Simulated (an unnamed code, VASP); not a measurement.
Two plane-wave programs on Ga24BN24Cl3

```
Ga N B Cl
1.0
     9.56700    0.00000    0.00000
     0.00000   10.37000    0.00000
     0.00000    0.00000   19.18234
Ga N B Cl
24 24 1 3
Cartesian
  1.5945 0.0000 2.5000
  0.0000 2.5925 3.4206
  0.0272 0.0340 5.4033
  1.6062 2.7824 5.9539
  1.5945 5.1850 2.5000
  0.0000 7.7775 3.4206
  0.0015 5.2199 5.4030
  1.6199 7.9334 5.9981
  4.7835 0.0000 2.5000
  3.1890 2.5925 3.4206
  3.1582 0.0426 5.3417
  4.7642 2.7641 6.0397
  4.7835 5.1850 2.5000
  3.1890 7.7775 3.4206
  3.1938 5.2555 5.3852
  4.7518 7.7555 6.3419
  7.9725 0.0000 2.5000
  6.3780 2.5925 3.4206
  6.4611 0.0394 5.2929
  7.9634 2.7765 5.9705
  7.9725 5.1850 2.5000
  6.3780 7.7775 3.4206
  6.3738 5.2418 5.3954
  7.9650 7.9364 5.9823
  1.5945 1.9547 2.5000
  0.0000 4.5472 3.4206
  0.0002 1.9602 5.3931
  1.6056 4.5919 6.1621
  1.5945 7.1397 2.5000
  0.0000 9.7322 3.4206
  0.0065 7.1480 5.3991
  1.6200 9.7596 6.1886
  4.7835 1.9547 2.5000
  3.1890 4.5472 3.4206
  3.1912 1.9556 5.3306
  4.7809 4.5850 6.1318
  4.7835 7.1397 2.5000
  3.1890 9.7322 3.4206
  3.2161 7.1983 5.3225
  4.7999 9.7902 6.3490
  7.9725 1.9547 2.5000
  6.3780 4.5472 3.4206
  6.3620 1.9482 5.3861
  7.9667 4.5883 6.1701
  7.9725 7.1397 2.5000
  6.3780 9.7322 3.4206
  6.3374 7.1868 5.4112
  7.9893 9.7594 6.1438
  5.0653 10.3054 7.6383
  4.1512 7.1350 8.3754
  6.2122 9.6660 8.8058
  4.3411 11.8803 8.2684
```

Alike in both runs: task single point; functional RPBE; k mesh 1 × 1 × 1; occupations gaussian, width 0.03 eV; no spin polarisation.

|  | VASP | unnamed code |
| --- | --- | --- |
| version | VASP 6.6.1 | unnamed code |
| potentials or method | VASP PAW PBE potentials, release 64 (Ga_d, N, B, Cl) | scalar-relativistic, plane waves, PAW |
| plane-wave cutoff (eV) | 520 | 420 |
| valence electrons in the cell | 456 | 456 |

|  | VASP | unnamed code | unnamed code less VASP |
| --- | --- | --- | --- |
| rms of the force components (eV/Å) | 0.608 | 0.604 | -0.0038 |

VASP's potentials were made for PBE, not for RPBE.

The k mesh is coarse, so the values compare programs but aren't converged.

Time and hardware:

- unnamed code: 1.6 s of wall time on 1 NVIDIA H100 GPU, with 4 threads of an AMD EPYC 7R13 (Zen 3).

Each time is that of a single run on a host shared with other jobs, which can slow it. A run may also have computed things that aren't shown. The unnamed code was a development build. These times show the scale of the cost.
